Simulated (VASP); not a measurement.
**MnS: single point with PBE**

Crystal: MnS.

```
Mn S
1.0
     0.00000    2.60450    2.60450
     2.60450    0.00000    2.60450
     2.60450    2.60450    0.00000
Mn S
1 1
Direct
  0.00000 0.00000 0.00000
  0.50000 0.50000 0.50000
```

```
Program             : VASP 6.6.1
Task                : single point
Functional          : PBE
Potentials or basis : VASP PAW PBE potentials, release 64 (Mn_pv, S)
Cutoff              : 520 eV
k mesh              : 9 × 9 × 9
Occupations         : fermi-dirac, width 0.05 eV
Spin                : no spin polarisation
```

- Pressure: -23.2 GPa

Levels at points of the mesh, in eV from the Fermi level:
| k point | band 5 | band 6 | band 7 | band 8 | band 9 | band 10 | band 11 | band 12 | band 13 | band 14 |
| --- | --- | --- | --- | --- | --- | --- | --- | --- | --- | --- |
| (0.00, 0.00, 0.00) | -1.65 | -1.65 | -1.65 | -0.86 | -0.86 | -0.86 | -0.79 | -0.79 | 2.60 | 9.51 |

It took 19 s on 1 thread of AMD EPYC 7R13 Processor (Zen 3), with other jobs on the host, peak memory 0.13 GiB.

Caveat: the run has no spin polarisation; semilocal functionals often make such compounds metallic where correlation or magnetic order opens a gap, which also shifts bond lengths. With open d or f shells a metallic result of PBE can be an artefact of self-interaction; +U or a hybrid may open a gap.
